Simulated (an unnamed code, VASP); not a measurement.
**One calculation of Tl3Ge2H, two programs**

File INCAR:

```
SYSTEM = Tl3Ge2H
PREC = Accurate
ENCUT = 600
EDIFF = 1E-6
ISMEAR = 0
SIGMA = 0.1
LREAL = .FALSE.
LASPH = .TRUE.
NELM = 80
ALGO = Normal
ISIF = 3
LWAVE = .FALSE.
LCHARG = .FALSE.
GGA = PE
IBRION = 2
NSW = 100
EDIFFG = -0.01
```

Contents of KPOINTS:

```
regular mesh
0
G
  6 6 8
  0 0 0
```

The input POSCAR:

```
Tl3Ge2H
1.0
    6.4445015039      0.0000000000      0.0000000000
   -3.2222507519      5.5811020171      0.0000000000
    0.0000000000      0.0000000000      4.4313676349
Tl Ge H
3 2 1
Direct
    0.1602070895      0.8397929105      0.5000000000
    0.1602070895      0.3204141791      0.5000000000
    0.6795858209      0.8397929105      0.5000000000
    0.3333333333      0.6666666667      0.0000000000
    0.6666666667      0.3333333333      0.0000000000
    0.6666666667      0.3333333333      0.5000000000
```

Input for the unnamed code:

```yaml
crystal:
  lattice:
    - [6.4445015039, 0.0, 0.0]
    - [-3.2222507519, 5.5811020171, 0.0]
    - [0.0, 0.0, 4.4313676349]
  atoms:
    - { symbol: Tl, position: [0.1602070895, 0.8397929105, 0.5] }
    - { symbol: Tl, position: [0.1602070895, 0.3204141791, 0.5] }
    - { symbol: Tl, position: [0.6795858209, 0.8397929105, 0.5] }
    - { symbol: Ge, position: [0.3333333333, 0.6666666667, 0.0] }
    - { symbol: Ge, position: [0.6666666667, 0.3333333333, 0.0] }
    - { symbol: H, position: [0.6666666667, 0.3333333333, 0.5] }
basis:
  ecutwfc: 420
kpoints:
  mp_grid: { grid: [6, 6, 8] }
hamiltonian:
  xc: pbe
scf:
  occupations: { method: gaussian, width: 0.1 }
output:
  forces: true
  stress: true
  eigenvalues: true
  write_density: true
  write_potential: true
  elf: true
  volumetric_format: npy
relax:
  adjacent_minimum: "off"
  f_tol: 0.01
  max_steps: 80
  cell: { stress_tol: 0.05 }
```

Alike in both runs: task relaxation of cell and atoms; functional PBE; k mesh 6 × 6 × 8; occupations gaussian, width 0.1 eV; no spin polarisation.

|  | VASP | unnamed code |
| --- | --- | --- |
| version | VASP 6.6.1 | unnamed code |
| potentials or method | VASP PAW PBE potentials, release 64 (Tl_d, Ge_d, H) | scalar-relativistic, plane waves, PAW |
| plane-wave cutoff (eV) | 600 | 420 |
| valence electrons in the cell | 68 | 68 |

The unnamed code gave:

```
gap on the k mesh at the Fermi level, each at its own relaxed structure (eV)  : none
relaxed volume (Å³/atom)                                                      : 26.56
relaxed length of the cell vector where the two differ most in proportion (Å) : 6.993
```

**Question.** What did VASP give for the same quantities?

**Answer.** gap on the k mesh at the Fermi level, each at its own relaxed structure (eV): none; relaxed volume (Å³/atom): 26.52; relaxed length of the cell vector where the two differ most in proportion (Å): 6.982.

A gap of «none» marks a metal or a gap that the smearing closes.

Neither program's run includes spin-orbit coupling.

Time and hardware:

- unnamed code: 5.6 min of wall time on 1 thread of an Arm Neoverse V1, started by `dft run input.yaml --threads 1 --pin off --max-ram 2560MiB --backend cpu --events-out ev --progress --plain --runs-dir out`.

Each run was timed once on a shared host, so it is rough. The unnamed code's time covers its whole relaxation, of 11 steps. The unnamed code was a development build. These times show the scale of the cost.
